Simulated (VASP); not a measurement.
# BN (P6_3/mmc) in VASP: a series of runs

BN is run at these levels: PBE+D3(BJ); tasks: relaxation of shape and atoms at fixed volume, single point.

Everything below comes from runs of VASP 6.6.1. Logs are shortened: lines on timing, memory, paths and dates and some standing lists are left out, and cuts for length are marked.

### Step 1. The cell of the first run

The structure is hexagonal, space group P6_3/mmc (No. 194). The conventional cell has a = 2.479 Å, b = 2.479 Å, c = 6.361 Å, α = 90.00°, β = 90.00°, γ = 120.00°. Within 1.9 Å of B (site symmetry -6m2) lie 3 N at 1.43 Å. Within 1.9 Å of N (site symmetry -6m2) lie 3 B at 1.43 Å.

### Step 2. Relaxation of shape and atoms at fixed volume, PBE+D3(BJ) (8.46 Å³/atom)

INCAR

```
PREC = Accurate ; ENCUT = 600
EDIFF = 1E-7 ; ISMEAR = 0
SIGMA = 0.02 ; LREAL = False
LASPH = True ; NELM = 120
ALGO = Normal ; ISIF = 4
LWAVE = False ; LCHARG = False
GGA = PE ; IVDW = 12
IBRION = 2 ; NSW = 50
EDIFFG = -0.01 ; GGA_COMPAT = False
NELMIN = 4
```

KPOINTS

```
regular mesh
0
Gamma
  12 12 4
```

POSCAR

```
BN
1.0
    2.4785184527      0.0000000000      0.0000000000
   -1.2392592264      2.1464599438      0.0000000000
    0.0000000000      0.0000000000      6.3605654913
B N
2 2
Direct
    0.3333333333      0.6666666667      0.2500000000
    0.6666666667      0.3333333333      0.7500000000
    0.3333333333      0.6666666667      0.7500000000
    0.6666666667      0.3333333333      0.2500000000
```

Potentials or basis: VASP PAW PBE potentials, release 64 (B, N).

Run with:

```sh
$ cat potpaw_PBE.64/B/POTCAR potpaw_PBE.64/N/POTCAR > POTCAR
$ mpirun -np 1 vasp_std > vasp.out
```

OUTCAR:

```text
PREC = Accurate
   ENCUT = 600
   EDIFF = 1E-7
   ISMEAR = 0
   LREAL = False
   LASPH = True
   NELM = 120
   ISIF = 4
   GGA = PE
   IVDW = 12
   IBRION = 2
   NSW = 50
   EDIFFG = -0.01
   NELMIN = 4
 IVDW          = 12

 ion  position               nearest neighbor table
   1  0.333  0.667  0.250-   4 1.43   4 1.43   4 1.43
   2  0.667  0.333  0.750-   3 1.43   3 1.43   3 1.43
   3  0.333  0.667  0.750-   2 1.43   2 1.43   2 1.43
   4  0.667  0.333  0.250-   1 1.43   1 1.43   1 1.43

  LATTYP: Found a hexagonal cell.
 ALAT       =     2.4785184527
 C/A-ratio  =     2.5662772389

  Lattice vectors:

 A1 = (   2.4785184527,   0.0000000000,   0.0000000000)
 A2 = (  -1.2392592264,   2.1464599438,   0.0000000000)
 A3 = (   0.0000000000,   0.0000000000,   6.3605654913)

Analysis of symmetry for initial positions (statically):
=====================================================================
 Subroutine PRICEL returns:
 Original cell was already a primitive cell.

 Routine SETGRP: Setting up the symmetry group for a
 hexagonal supercell.

 Subroutine GETGRP returns: Found 24 space group operations
 (whereof 12 operations were pure point group operations)
 out of a pool of 24 trial point group operations.

The static configuration has the point symmetry D_3d.
 The point group associated with its full space group is D_6h.

Analysis of symmetry for dynamics (positions and initial velocities):
=====================================================================
 Subroutine PRICEL returns:
 Original cell was already a primitive cell.

 Routine SETGRP: Setting up the symmetry group for a
 hexagonal supercell.

 Subroutine GETGRP returns: Found 24 space group operations
 (whereof 12 operations were pure point group operations)
 out of a pool of 24 trial point group operations.

The dynamic configuration has the point symmetry D_3d.
 The point group associated with its full space group is D_6h.

 Subroutine INISYM returns: Found 24 space group operations
 (whereof 12 operations are pure point group operations),
 and found     1 'primitive' translations

----------------------------------------------------------------------------------------

                                     Primitive cell

  volume of cell :      33.8385

  direct lattice vectors                    reciprocal lattice vectors
     2.478518453  0.000000000  0.000000000     0.403466837  0.232941687  0.000000000
    -1.239259226  2.146459944  0.000000000     0.000000000  0.465883374  0.000000000
     0.000000000  0.000000000  6.360565491     0.000000000  0.000000000  0.157218725

  length of vectors
     2.478518453  2.478518453  6.360565491     0.465883374  0.465883374  0.157218725

[... 83 lines left out ...]
   NELM   =    120;   NELMIN=  4; NELMDL= -5     # of ELM steps
   EDIFF  = 0.1E-06   stopping-criterion for ELM
   LREAL  =      F    real-space projection
   EDIFFG = -.1E-01   stopping-criterion for IOM
   NSW    =     50    number of steps for IOM
   IBRION =      2    ionic relax: 0-MD 1-quasi-New 2-CG
   NFREE  =      1    steps in history (QN), initial steepest desc. (CG)
   ISIF   =      4    stress and relaxation
   ISYM   =      2    0-nonsym 1-usesym 2-fastsym
   POTIM  = 0.5000    time-step for ionic-motion
   TEBEG  =    0.0;   TEEND  =   0.0 temperature during run
   PSTRESS=    0.0 pullay stress
   NELECT =      16.0000    total number of electrons
   NUPDOWN=      -1.0000    fix difference up-down
   EMIN   =  10.00;   EMAX   =-10.00  energy-range for DOS
   EFERMI =   0.00;   METHOD = LEGACY
   ISMEAR =     0;   SIGMA  =   0.02  broadening in eV -4-tet -1-fermi 0-gaus
   EFERMI_NEDOS =   21; number of points for ismear=-14 and -15
   IALGO  =     38    algorithm
   IMIX   =      4    mixing-type and parameters
     AMIX     =   0.40;   BMIX     =  1.00
     AMIX_MAG =   1.60;   BMIX_MAG =  1.00
  volume/ion in A,a.u.               =       8.46        57.09
  Fermi-wavevector in a.u.,A,eV,Ry     =   1.275395  2.410146 22.131666  1.626632
  Thomas-Fermi vector in A             =   2.408109
   LORBIT       =      0    0 simple, 1 ext, 2 COOP (PROOUT), +10 PAW based schemes
   GGA     = PE    functional components
   LHFCALC =     F    Hartree Fock is set to
   AEXX    =    0.0000 exact exchange contribution
   IVDW    =    12    specifies the selected vdW correction
   LEPSILON=     F    determine dielectric tensor
   LRPA    =     F    only Hartree local field effects (RPA)
 conjugate gradient relaxation of ions
 non-spin polarized calculation
 Gauss-broadening in eV      SIGMA  =   0.02
  energy-cutoff  :      600.00
  volume of cell :       33.84
 maximum number of plane-waves:      1155
 NGX is ok and might be reduce to    20

--------------------------------------- Ionic step        1  -------------------------------------------

 number of electron      15.9999999 magnetization

 Free energy of the ion-electron system (eV)
  ---------------------------------------------------
  ext. energy  EPLUGINS =         0.00000000
  ---------------------------------------------------
  free energy    TOTEN  =       -35.07887489 eV

  energy without entropy =      -35.07887489  energy(sigma->0) =      -35.07887489

------------------------ aborting loop because EDIFF is reached ----------------------------------------

 Edisp (eV)   -0.60706

 E8    (eV) :    -0.1787
[... 75 lines left out ...]
--------------------------------------- Ionic step        3  -------------------------------------------

 number of electron      16.0000000 magnetization

 Free energy of the ion-electron system (eV)
  ---------------------------------------------------
  ext. energy  EPLUGINS =         0.00000000
  ---------------------------------------------------
  free energy    TOTEN  =       -35.09999963 eV

  energy without entropy =      -35.09999963  energy(sigma->0) =      -35.09999963

 E-fermi :   2.9863     XC(G=0): -10.4838

 val. band max:        2.8601616067   @ k =   0.3333   0.2500   0.0000
 cond. band min:       7.0040389784   @ k =   0.5000  -0.0000   0.0000
 fundamental gap:      4.1438773717
 Fermi energy:         2.9863313316

 k-point     1 :       0.0000    0.0000    0.0000
  band No.  band energies     occupation
      1     -15.0984      2.00000
      2     -14.6354      2.00000
      3      -3.7262      2.00000
      4      -0.8927      2.00000
      5       1.4656      2.00000
      6       1.4656      2.00000
      7       1.5333      2.00000
      8       1.5333      2.00000
      9       8.5050      0.00000
     10      13.8400      0.00000
     11      14.3317      0.00000
     12      14.3317      0.00000
[... 331 lines left out ...]
 k-point    24 :       0.3333    0.0000    0.2500
  band No.  band energies     occupation
      1     -13.0395      2.00000
      2     -12.8014      2.00000
      3      -4.1157      2.00000
      4      -4.0125      2.00000
      5      -0.7919      2.00000
      6      -0.7157      2.00000
      7      -0.5878      2.00000
      8       1.0438      2.00000
      9       9.5728      0.00000
     10      10.4395      0.00000
     11      12.0940      0.00000
     12      13.0373      0.00000

 [... further k-points ...]

------------------------ aborting loop because EDIFF is reached ----------------------------------------

 Edisp (eV)   -0.60927

 E8    (eV) :    -0.1797
[... 27 lines left out ...]
  FREE ENERGIE OF THE ION-ELECTRON SYSTEM (eV)
  ---------------------------------------------------
  free  energy   TOTEN  =       -35.7092657028 eV

  energy  without entropy=      -35.7092657028  energy(sigma->0) =      -35.70926570

 reached required accuracy - stopping structural energy minimisation
```

OSZICAR:

```text
N       E                     dE             d eps       ncg     rms          rms(c)
DAV:   1     0.752790328325E+02    0.75279E+02   -0.91033E+03  1376   0.139E+03
DAV:   2    -0.338547147821E+02   -0.10913E+03   -0.10001E+03  2056   0.302E+02
DAV:   3    -0.387418537767E+02   -0.48871E+01   -0.48574E+01  1756   0.654E+01
[... 25 lines left out ...]
DAV:   3    -0.351000013322E+02    0.15345E-03   -0.31354E-04  1700   0.139E-01    0.124E-02
DAV:   4    -0.350999998532E+02    0.14790E-05   -0.13157E-05  1644   0.372E-02    0.389E-03
DAV:   5    -0.350999998005E+02    0.52668E-07   -0.39532E-06  1672   0.172E-02    0.355E-03
DAV:   6    -0.350999996237E+02    0.17682E-06   -0.72117E-07  1620   0.786E-03    0.535E-04
DAV:   7    -0.350999996275E+02   -0.38153E-08   -0.47117E-08   880   0.225E-03
   3 F= -.35709266E+02 E0= -.35709266E+02  d E =-.233277E-01
```

It took 57 s on 1 thread of Intel Xeon (Emerald Rapids), shared host; peak memory 0.18 GiB.

Results:

| Quantity | Value |
| --- | --- |
| Free energy | -35.7093 eV |
| Energy gained by relaxing | 5.8 meV/atom |
| Ionic steps | 3 |
| Pressure after relaxing | 2.1 GPa |
| Band gap on the k mesh | 4.14 eV (least direct gap 4.49 eV) |
| Dispersion energy per atom | -0.152 eV |

Step by step:
| step | energy change (eV) | largest force (eV/Å) | pressure (GPa) | volume (Å³) |
| --- | --- | --- | --- | --- |
| 1 | 0.0000 | 0.0000 | 9.13 | 33.84 |
| 2 | -0.0231 | 0.0000 | 1.41 | 33.84 |
| 3 | -0.0233 | 0.0000 | 2.06 | 33.84 |

Final structure:
```
B N
1.0
     2.50175    0.00000    0.00000
    -1.25087    2.16658    0.00000
     0.00000    0.00000    6.24300
B N
2 2
Direct
  0.33333 0.66667 0.25000
  0.66667 0.33333 0.75000
  0.33333 0.66667 0.75000
  0.66667 0.33333 0.25000
```

A k mesh can miss the band edges.

### Step 3. Single point, PBE+D3(BJ) (9.81 Å³/atom)

This run uses another cell than the first one, of 9.81 Å³/atom.

INCAR

```
SYSTEM = BN
PREC     = Accurate       ! precision mode
ENCUT    = 600            ! plane-wave cutoff, eV
EDIFF    = 1E-6           ! SCF threshold, eV
ISMEAR   = 0              ! smearing method
SIGMA    = 0.02           ! smearing width, eV
LREAL    = .False.        ! projectors in reciprocal space
LASPH    = .True.         ! aspherical terms in the spheres
NELM     = 120            ! most SCF steps
ALGO     = Normal         ! electronic algorithm
ISIF     = 2              ! what is computed and relaxed
LWAVE    = .False.        ! write WAVECAR
LCHARG   = .False.        ! write CHGCAR
GGA      = PE             ! functional
IVDW     = 12             ! dispersion correction
NBANDS   = 16             ! bands
GGA_COMPAT= .False.
```

KPOINTS

```
regular mesh
0
Gamma
  12 12 4
  0 0 0
```

POSCAR

```
BN
1.0
    2.5111457300      0.0000000000      0.0000000000
   -1.2555728650      2.1747159948      0.0000000000
    0.0000000000      0.0000000000      7.1851336742
B N
2 2
Direct
    0.3333333333      0.6666666667      0.2500000000
    0.6666666667      0.3333333333      0.7500000000
    0.3333333333      0.6666666667      0.7500000000
    0.6666666667      0.3333333333      0.2500000000
```

Potentials or basis: VASP PAW PBE potentials, release 64 (B, N).

Run with:

```sh
$ cat potpaw_PBE.64/B/POTCAR potpaw_PBE.64/N/POTCAR > POTCAR
$ mpirun -np 1 vasp_std > vasp.out
```

OUTCAR:

```text
SYSTEM = BN
   PREC = Accurate
   ENCUT = 600
   EDIFF = 1E-6
   ISMEAR = 0
   LREAL = .False.
   LASPH = .True.
   NELM = 120
   ISIF = 2
   GGA = PE
   IVDW = 12
 IVDW          = 12

 ion  position               nearest neighbor table
   1  0.333  0.667  0.250-   4 1.45   4 1.45   4 1.45
   2  0.667  0.333  0.750-   3 1.45   3 1.45   3 1.45
   3  0.333  0.667  0.750-   2 1.45   2 1.45   2 1.45
   4  0.667  0.333  0.250-   1 1.45   1 1.45   1 1.45

  LATTYP: Found a hexagonal cell.
 ALAT       =     2.5111457300
 C/A-ratio  =     2.8612969723

  Lattice vectors:

 A1 = (   2.5111457300,   0.0000000000,   0.0000000000)
 A2 = (  -1.2555728650,   2.1747159948,   0.0000000000)
 A3 = (   0.0000000000,   0.0000000000,   7.1851336742)

Analysis of symmetry for initial positions (statically):
=====================================================================
 Subroutine PRICEL returns:
 Original cell was already a primitive cell.

 Routine SETGRP: Setting up the symmetry group for a
 hexagonal supercell.

 Subroutine GETGRP returns: Found 24 space group operations
 (whereof 12 operations were pure point group operations)
 out of a pool of 24 trial point group operations.

The static configuration has the point symmetry D_3d.
 The point group associated with its full space group is D_6h.

Analysis of symmetry for dynamics (positions and initial velocities):
=====================================================================
 Subroutine PRICEL returns:
 Original cell was already a primitive cell.

 Routine SETGRP: Setting up the symmetry group for a
 hexagonal supercell.

 Subroutine GETGRP returns: Found 24 space group operations
 (whereof 12 operations were pure point group operations)
 out of a pool of 24 trial point group operations.

The dynamic configuration has the point symmetry D_3d.
 The point group associated with its full space group is D_6h.

[... 123 lines left out ...]
  volume/ion in A,a.u.               =       9.81        66.20
  Fermi-wavevector in a.u.,A,eV,Ry     =   1.213981  2.294091 20.051569  1.473749
  Thomas-Fermi vector in A             =   2.349415
   LORBIT       =      0    0 simple, 1 ext, 2 COOP (PROOUT), +10 PAW based schemes
   GGA     = PE    functional components
   LHFCALC =     F    Hartree Fock is set to
   AEXX    =    0.0000 exact exchange contribution
   IVDW    =    12    specifies the selected vdW correction
   LEPSILON=     F    determine dielectric tensor
   LRPA    =     F    only Hartree local field effects (RPA)
 non-spin polarized calculation
 Gauss-broadening in eV      SIGMA  =   0.02
  energy-cutoff  :      600.00
  volume of cell :       39.24
 maximum number of plane-waves:      1341
 NGX is ok and might be reduce to    20

 number of electron      15.9999999 magnetization

 Free energy of the ion-electron system (eV)
  ---------------------------------------------------
  ext. energy  EPLUGINS =         0.00000000
  ---------------------------------------------------
  free energy    TOTEN  =       -35.19747258 eV

  energy without entropy =      -35.19747258  energy(sigma->0) =      -35.19747258

 E-fermi :   1.7768     XC(G=0):  -9.5332

 val. band max:        1.6321003275   @ k =   0.3333   0.3333   0.5000
 cond. band min:       6.0122479823   @ k =   0.5000  -0.0000   0.0000
 fundamental gap:      4.3801476547
 Fermi energy:         1.7767768341

 k-point     1 :       0.0000    0.0000    0.0000
  band No.  band energies     occupation
      1     -16.0553      2.00000
      2     -15.8979      2.00000
      3      -4.2378      2.00000
      4      -2.8082      2.00000
      5       0.2892      2.00000
      6       0.2892      2.00000
[... 433 lines left out ...]
      3      -5.2279      2.00000
      4      -5.2021      2.00000
      5      -1.9382      2.00000
      6      -1.9180      2.00000
[... 8 lines left out ...]
     15      17.9379      0.00000
     16      19.8427      0.00000

 [... further k-points ...]

------------------------ aborting loop because EDIFF is reached ----------------------------------------

 Edisp (eV)   -0.50966

 E8    (eV) :    -0.1478

  FORCE on cell =-STRESS in cart. coord.  units (eV):
  Direction    XX          YY          ZZ          XY          YZ          ZX
  --------------------------------------------------------------------------------------
  -------------------------------------------------------------------------------------
  Total      -0.41690    -0.41690    -0.41110     0.00000     0.00000     0.00000
  in kB     -17.02286   -17.02286   -16.78586     0.00000     0.00000     0.00000
  external pressure =      -16.94 kB  Pullay stress =        0.00 kB

 VOLUME and BASIS-vectors are now :
 -----------------------------------------------------------------------------
  energy-cutoff  :      600.00
  volume of cell :       39.24
      direct lattice vectors                 reciprocal lattice vectors
     2.511145730  0.000000000  0.000000000     0.398224598  0.229915079  0.000000000
    -1.255572865  2.174715995  0.000000000     0.000000000  0.459830158  0.000000000
     0.000000000  0.000000000  7.185133674     0.000000000  0.000000000  0.139176255

 POSITION                                       TOTAL-FORCE (eV/Angst)
 -----------------------------------------------------------------------------------
     -0.00000      1.44981      1.79628         0.000000      0.000000      0.000000
      1.25557      0.72491      5.38885        -0.000000     -0.000000      0.000000
     -0.00000      1.44981      5.38885         0.000000      0.000000      0.000000
      1.25557      0.72491      1.79628        -0.000000      0.000000      0.000000
 -----------------------------------------------------------------------------------
    total drift:                               -0.000000      0.000000      0.000000

  FREE ENERGIE OF THE ION-ELECTRON SYSTEM (eV)
  ---------------------------------------------------
  free  energy   TOTEN  =       -35.7071350745 eV

  energy  without entropy=      -35.7071350745  energy(sigma->0) =      -35.70713507
```

stdout:

```text
POSCAR found type information on POSCAR B N
 POSCAR found :  2 types and       4 ions
 scaLAPACK will be used
 LDA part: xc-table for (Slater+PW92), standard interpolation
 POSCAR, INCAR and KPOINTS ok, starting setup
 FFT: planning ... GRIDC
 FFT: planning ... GRID_SOFT
 FFT: planning ... GRID
 WAVECAR not read
 entering main loop
```

Run time: 40 s. Hardware: 1 thread of Intel Xeon 8481C, shared host; peak memory 0.19 GiB.

Results:

* Free energy: -35.7071 eV
* Pressure: -1.7 GPa
* Band gap on the k mesh: 4.38 eV (least direct gap 4.64 eV)
* Dispersion energy per atom: -0.127 eV

Levels at points of the mesh, in eV from the valence-band top:
| k point | band 6 | band 7 | band 8 | band 9 | band 10 | band 11 |
| --- | --- | --- | --- | --- | --- | --- |
| (0.00, 0.00, 0.00) | -1.34 | -1.33 | -1.33 | 4.85 | 9.37 | 11.50 |
| (0.50, 0.00, 0.00) | -4.09 | -1.23 | -0.59 | 4.38 | 5.33 | 9.41 |
| (0.00, 0.00, 0.50) | -1.33 | -1.33 | -1.33 | 6.79 | 6.79 | 11.53 |
| (0.50, 0.00, 0.50) | -4.11 | -0.90 | -0.90 | 4.74 | 4.74 | 9.78 |
